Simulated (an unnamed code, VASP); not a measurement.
# TiO2 in VASP and in the unnamed code

```
Ti O
1.0
     5.07546    0.00000    0.00000
     0.00000    9.06086    0.00000
     0.00000    0.00000    5.37338
Ti O
8 16
Cartesian
  0.7028 1.1709 4.8523
  3.2405 3.3595 0.5211
  4.3727 5.7014 3.2078
  1.8350 7.8899 2.1656
  4.3727 7.8899 0.5211
  1.8350 5.7014 4.8523
  0.7028 3.3595 2.1656
  3.2405 1.1709 3.2078
  2.3464 2.1021 4.7685
  4.8841 2.4284 0.6049
  2.7291 6.6325 3.2916
  0.1914 6.9588 2.0818
  2.7291 6.9588 0.6049
  0.1914 6.6325 4.7685
  2.3464 2.4284 2.0818
  4.8841 2.1021 3.2916
  4.1225 0.0771 4.5627
  1.5848 4.4534 0.8107
  0.9529 4.6075 3.4974
  3.4907 8.9838 1.8760
  0.9529 8.9838 0.8107
  3.4907 4.6075 4.5627
  4.1225 4.4534 1.8760
  1.5848 0.0771 3.4974
```

Change from the starting cell: volume scaled by 0.96, ions relaxed.

Alike in both runs: functional PBE; k mesh 5 × 3 × 5; occupations fermi-dirac, width 0.02 eV; no spin polarisation.

The unnamed code relaxed the structure, and its values are those at the end. VASP's run is a single point on that final structure, the one shown.

|  | VASP | unnamed code |
| --- | --- | --- |
| version | VASP 6.6.1 | unnamed code |
| potentials or method | VASP PAW PBE potentials, release 64 (Ti_sv, O) | plane-wave PAW, scalar-relativistic |
| plane-wave cutoff (eV) | 520 | 420 |
| valence electrons in the cell | 192 | 192 |

The unnamed code gave:

| Property | Result |
| --- | --- |
| gap on the k mesh at the Fermi level (eV) | 2.36 |
| pressure (GPa) | 14.3 |
| rms of the force components (eV/Å) | 0.009 |

Q: Which values does VASP return?

A: gap on the k mesh at the Fermi level (eV): 2.33; pressure (GPa): 15.0; rms of the force components (eV/Å): 0.018.

The unnamed code's warnings: stress scf threshold loose.

Cost of the runs:

- unnamed code: 51 s of wall time on 4 threads of an Arm Neoverse V2, started by `dft run input.yaml --threads 4 --pin off --max-ram 8192MiB --backend cpu --events-out ev --progress --plain --runs-dir out`.

Each run was timed once on a shared host, so it is rough. The unnamed code's time covers its whole relaxation, of 6 steps. The unnamed code was a development build. These times show the scale of the cost.
